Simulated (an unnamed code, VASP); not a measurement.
## WC: VASP beside the unnamed code

```
W C
1.0
     0.00000    2.56560    2.56560
     2.56560    0.00000    2.56560
     2.56560    2.56560    0.00000
W C
1 1
Direct
  0.25000 0.25000 0.25000
  0.00000 0.00000 0.00000
```

Change from the starting cell: species swapped into the GaAs type (F-43m, No. 216).

Alike in both runs: task relaxation of cell and atoms; functional PBE; k mesh 7 × 7 × 7; occupations gaussian, width 0.2 eV; no spin polarisation.

|  | VASP | unnamed code |
| --- | --- | --- |
| version | VASP 6.6.1 | unnamed code |
| potentials or method | VASP PAW PBE potentials, release 64 (W_sv, C), cutoff 600 eV | scalar-relativistic, plane waves, PAW |
| valence electrons in the cell | 18 | 18 |

```csv
,VASP,unnamed code,unnamed code less VASP
"gap on the k mesh at the Fermi level, each at its own relaxed structure (eV)",none,none,-
relaxed volume (Å³/atom),12.99,12.98,-0.014
relaxed cell length with the largest relative difference (Å),3.324,3.323,-0.0012
```

A gap of «none» marks a metal or a gap that the smearing closes.

Spin-orbit coupling is off throughout. Noted on VASP's run: the volume moved by over 15 %.

How long it took:

|  | VASP | unnamed code |
| --- | --- | --- |
| wall time | not given | 5.9 s |
| run on | 1 core | 1 thread |
| processor | AMD EPYC 9R45 (Zen 5) | Arm Neoverse V2 |
| launch command | `mpirun -np 1 vasp_std > vasp.out` | `dft run input.yaml --threads 1 --pin off --max-ram 2560MiB --backend cpu --events-out ev --progress --plain --runs-dir out` |

Each time is that of a single run on a host shared with other jobs, which can slow it. The unnamed code's time covers its whole relaxation, of 6 steps. The unnamed code was a development build.
